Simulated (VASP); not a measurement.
# VAsIO2 (Cmcm) in VASP: single point with r2SCAN

Aim: the single point of VAsIO2 with r2SCAN.

Program: VASP 6.6.1. These are calculated values, not measurements. Logs are shortened: lines on timing, memory, paths and dates and some standing lists are left out, and cuts for length are marked.

### 1 The cell of the first run

Symmetry: Cmcm, No. 63, orthorhombic system. Conventional cell: a = 5.293 Å, b = 12.199 Å, c = 5.170 Å, α = 90.00°, β = 90.00°, γ = 90.00°. I (site symmetry m2m) has 5 As at 3.27 to 4.18 Å and 5 V at 3.35 to 3.69 Å and 8 O at 3.47 to 3.67 Å and 4 I at 3.71 Å within 4.3 Å. O (site symmetry 2) has 2 V at 2.05 Å and 2 As at 2.06 Å and 4 O at 2.52 to 2.77 Å within 2.8 Å. V (site symmetry m2m) has 4 O at 2.05 Å within 2.7 Å. Within 2.7 Å of As (site symmetry m2m) lie 4 O at 2.06 Å.

### 2 Single point, r2SCAN

Contents of POSCAR:

```
VAsIO2
1.0
    5.2930470000     -0.0000002169      0.0000000000
    2.6465232500     -6.0996721085      0.0000000000
    0.0000000000      0.0000000000     -5.1704620000
I O V As
2 4 2 2
Direct
    0.7383685793      0.5232628413      0.7500000000
    0.2616314207      0.4767371587      0.2500000000
    0.2379738030      0.0000000000      0.0000000000
    0.7620261970      0.0000000000      0.5000000000
    0.7620261970      0.0000000000      0.0000000000
    0.2379738030      0.0000000000      0.5000000000
    0.4357862779      0.1284274443      0.7500000000
    0.5642137221      0.8715725557      0.2500000000
    0.0806889230      0.8386221541      0.7500000000
    0.9193110770      0.1613778459      0.2500000000
```

Contents of INCAR.step1:

```
PREC = Accurate
ENCUT = 520
ISMEAR = 1
SIGMA = 0.0174
LREAL = False
LASPH = True
NELM = 100
NBANDS = 48
GGA = PE
ALGO = Normal
EDIFF = 1E-4
LWAVE = True
LCHARG = False
```

Contents of INCAR.step2:

```
PREC = Accurate
ENCUT = 520
EDIFF = 1E-7
ISMEAR = 1
SIGMA = 0.0174
LREAL = False
LASPH = True
NELM = 100
ALGO = Normal
ISIF = 2
LWAVE = False
LCHARG = False
METAGGA = R2SCAN
LMIXTAU = True
NBANDS = 48
ISTART = 1
```

Contents of KPOINTS:

```
regular mesh
0
Gamma
  5 5 4
```

Potentials or basis: VASP PAW PBE potentials, release 64 (I, O, V_sv, As).

On the command line:

```
cat potpaw_PBE.64/I/POTCAR potpaw_PBE.64/O/POTCAR potpaw_PBE.64/V_sv/POTCAR potpaw_PBE.64/As/POTCAR > POTCAR
cp INCAR.step1 INCAR
mpirun -np 1 vasp_std > vasp.out
cp INCAR.step2 INCAR
mpirun -np 1 vasp_std > vasp.out
```

OUTCAR:

```text
PREC = Accurate
   ENCUT = 520
   EDIFF = 1E-7
   ISMEAR = 1
   LREAL = False
   LASPH = True
   NELM = 100
   ISIF = 2
   METAGGA = R2SCAN
   ISTART = 1

 ion  position               nearest neighbor table
   1  0.738  0.523  0.750-
   2  0.262  0.477  0.250-
   3  0.238  0.000  0.000-   8 2.05   7 2.05   9 2.06  10 2.06
   4  0.762  0.000  0.500-   7 2.05   8 2.05  10 2.06   9 2.06
   5  0.762  0.000  0.000-   7 2.05   8 2.05  10 2.06   9 2.06
   6  0.238  0.000  0.500-   8 2.05   7 2.05   9 2.06  10 2.06
   7  0.436  0.128  0.750-   4 2.05   5 2.05   3 2.05   6 2.05
   8  0.564  0.872  0.250-   3 2.05   6 2.05   5 2.05   4 2.05
   9  0.081  0.839  0.750-   3 2.06   6 2.06   5 2.06   4 2.06
  10  0.919  0.161  0.250-   4 2.06   5 2.06   3 2.06   6 2.06

  LATTYP: Found a base centered orthorhombic cell.
 ALAT       =     5.2930470000
 B/A-ratio  =     2.3047866380
 C/A-ratio  =     0.9768403719

  Lattice vectors:

 A1 = (   2.6465237500,   6.0996718916,   0.0000000000)
 A2 = (   2.6465232500,  -6.0996721085,   0.0000000000)
 A3 = (   0.0000000000,   0.0000000000,  -5.1704620000)

Analysis of symmetry for initial positions (statically):
=====================================================================
 Subroutine PRICEL returns:
 Original cell was already a primitive cell.

 Routine SETGRP: Setting up the symmetry group for a
 base centered orthorhombic supercell.

 Subroutine GETGRP returns: Found  8 space group operations
 (whereof  4 operations were pure point group operations)
 out of a pool of  8 trial point group operations.

The static configuration has the point symmetry C_2h.
 The point group associated with its full space group is D_2h.

Analysis of symmetry for dynamics (positions and initial velocities):
=====================================================================
 Subroutine PRICEL returns:
 Original cell was already a primitive cell.

 Routine SETGRP: Setting up the symmetry group for a
 base centered orthorhombic supercell.

 Subroutine GETGRP returns: Found  8 space group operations
 (whereof  4 operations were pure point group operations)
 out of a pool of  8 trial point group operations.

The dynamic configuration has the point symmetry C_2h.
 The point group associated with its full space group is D_2h.

 Subroutine INISYM returns: Found  8 space group operations
 (whereof  4 operations are pure point group operations),
 and found     1 'primitive' translations

----------------------------------------------------------------------------------------
[... 114 lines left out ...]
   NFREE  =      0    steps in history (QN), initial steepest desc. (CG)
   ISIF   =      2    stress and relaxation
   ISYM   =      2    0-nonsym 1-usesym 2-fastsym
   POTIM  = 0.5000    time-step for ionic-motion
   TEBEG  =    0.0;   TEEND  =   0.0 temperature during run
   PSTRESS=    0.0 pullay stress
   NELECT =      74.0000    total number of electrons
   NUPDOWN=      -1.0000    fix difference up-down
   EMIN   =  10.00;   EMAX   =-10.00  energy-range for DOS
   EFERMI =   0.00;   METHOD = LEGACY
   ISMEAR =     1;   SIGMA  =   0.02  broadening in eV -4-tet -1-fermi 0-gaus
   EFERMI_NEDOS =   21; number of points for ismear=-14 and -15
   IALGO  =     38    algorithm
   IMIX   =      4    mixing-type and parameters
     AMIX     =   0.40;   BMIX     =  1.00
     AMIX_MAG =   1.60;   BMIX_MAG =  1.00
  volume/ion in A,a.u.               =      16.69       112.65
  Fermi-wavevector in a.u.,A,eV,Ry     =   1.248259  2.358868 21.199942  1.558152
  Thomas-Fermi vector in A             =   2.382354
   LORBIT       =      0    0 simple, 1 ext, 2 COOP (PROOUT), +10 PAW based schemes
   METAGGA = R2SCAN    functional components
   LHFCALC =     F    Hartree Fock is set to
   AEXX    =    0.0000 exact exchange contribution
   IVDW    =     0    specifies the selected vdW correction
   LEPSILON=     F    determine dielectric tensor
   LRPA    =     F    only Hartree local field effects (RPA)
 non-spin polarized calculation
 Methfessel and Paxton  Order N= 1 SIGMA  =   0.02
  energy-cutoff  :      520.00
  volume of cell :      166.93
 maximum number of plane-waves:      4515
   NGX = 19   NGY = 25   NGZ = 19

 number of electron      74.0000022 magnetization

 Free energy of the ion-electron system (eV)
  ---------------------------------------------------
  ext. energy  EPLUGINS =         0.00000000
  ---------------------------------------------------
  free energy    TOTEN  =      -138.24876782 eV

  energy without entropy =     -138.24820847  energy(sigma->0) =     -138.24858137

 E-fermi :   7.3278     XC(G=0): -10.9391

 val. band max:        7.3270675111   @ k =  -0.4000   0.2000   0.2500
 cond. band min:       7.3292375187   @ k =  -0.4000   0.2000   0.0000
 fundamental gap:      0.0021700076
 Fermi energy:         7.3277816412

 k-point     1 :       0.0000    0.0000    0.0000
  band No.  band energies     occupation
      1     -60.3242      2.00000
      2     -60.3084      2.00000
      3     -33.3865      2.00000
      4     -33.3424      2.00000
      5     -33.0934      2.00000
      6     -32.9501      2.00000
[... 1213 lines left out ...]
     47      10.1706      0.00000
     48      10.1706      0.00000

 [... further k-points ...]
[... 5 lines left out ...]
  --------------------------------------------------------------------------------------
  -------------------------------------------------------------------------------------
  Total        3.8392032      0.1031406     -8.9954083     -0.0000002      0.0000000      0.0000000
  in kB       36.8476761      0.9899168    -86.3355935     -0.0000015      0.0000000      0.0000000
  external PRESSURE =     -16.1660002 kB  Pullay stress =       0.0000000 kB

 VOLUME and BASIS-vectors are now :
 -----------------------------------------------------------------------------
  energy-cutoff  :      520.00
  volume of cell :      166.93
      direct lattice vectors                 reciprocal lattice vectors
     5.293047000 -0.000000217  0.000000000     0.188927100  0.081971613  0.000000000
     2.646523250 -6.099672109  0.000000000    -0.000000007 -0.163943242  0.000000000
     0.000000000  0.000000000 -5.170462000     0.000000000  0.000000000 -0.193406315

 POSITION                                       TOTAL-FORCE (eV/Angst)
 -----------------------------------------------------------------------------------
      5.29305     -3.19173     -3.87785        -0.000000     -0.005134      0.000000
      2.64652     -2.90794     -1.29262         0.000000      0.005134     -0.000000
      1.25961     -0.00000      0.00000        -0.004770      0.000000      0.000000
      4.03344     -0.00000     -2.58523         0.004770     -0.000000      0.000000
      4.03344     -0.00000      0.00000         0.004770     -0.000000     -0.000000
      1.25961     -0.00000     -2.58523        -0.004770      0.000000      0.000000
      2.64652     -0.78337     -3.87785        -0.000000     -0.046023     -0.000000
      5.29305     -5.31631     -1.29262         0.000000      0.046023      0.000000
      2.64652     -5.11532     -3.87785         0.000000      0.072211      0.000000
      5.29305     -0.98435     -1.29262        -0.000000     -0.072211     -0.000000
 -----------------------------------------------------------------------------------
    total drift:                               -0.000001      0.000001      0.000000

  FREE ENERGIE OF THE ION-ELECTRON SYSTEM (eV)
  ---------------------------------------------------
  free  energy   TOTEN  =      -138.2487678150 eV

  energy  without entropy=     -138.2482084731  energy(sigma->0) =     -138.24858137
```

OUTCAR.step1:

```text
PREC = Accurate
   ENCUT = 520
   ISMEAR = 1
   LREAL = False
   LASPH = True
[... 1479 lines left out ...]
      2.64652     -0.78337     -3.87785         0.000000      0.331450     -0.000000
      5.29305     -5.31631     -1.29262        -0.000000     -0.331450     -0.000000
      2.64652     -5.11532     -3.87785         0.000000      0.603274     -0.000000
      5.29305     -0.98435     -1.29262        -0.000000     -0.603274      0.000000
 -----------------------------------------------------------------------------------
    total drift:                               -0.000001      0.000001      0.000000

  FREE ENERGIE OF THE ION-ELECTRON SYSTEM (eV)
  ---------------------------------------------------
  free  energy   TOTEN  =       -56.9755506924 eV

  energy  without entropy=      -56.9750698376  energy(sigma->0) =      -56.97539041
```

Wall time 37 min (1 thread of Intel Xeon 8259CL, shared host); peak memory 0.44 GiB.

Results:

* Free energy: -138.2488 eV
* Pressure: -1.6 GPa
* Largest force: 0.072 eV/Å
* Band gap on the k mesh: zero (bands 37 and 38 overlap by 0.41 eV)

Forces in eV/Å, atoms in the order of the input:
```
I    0.000 -0.005  0.000
I    0.000  0.005  0.000
O   -0.005  0.000  0.000
O    0.005  0.000  0.000
O    0.005  0.000  0.000
O   -0.005  0.000  0.000
V    0.000 -0.046  0.000
V    0.000  0.046  0.000
As   0.000  0.072  0.000
As   0.000 -0.072  0.000
```

Stress tensor (GPa, compression positive):
```
 3.68  0.00  0.00
 0.00  0.10  0.00
 0.00  0.00 -8.63
```

Caveat: the PAW data sets were made with another functional, which shifts forces and pressure a little; spin-orbit coupling is left out, which moves the levels of the heavy elements; the run has no spin polarisation; semilocal functionals often make such compounds metallic where correlation or magnetic order opens a gap, which also shifts bond lengths. With open d or f shells a metallic result of r2SCAN can be an artefact of self-interaction; +U or a hybrid may open a gap.
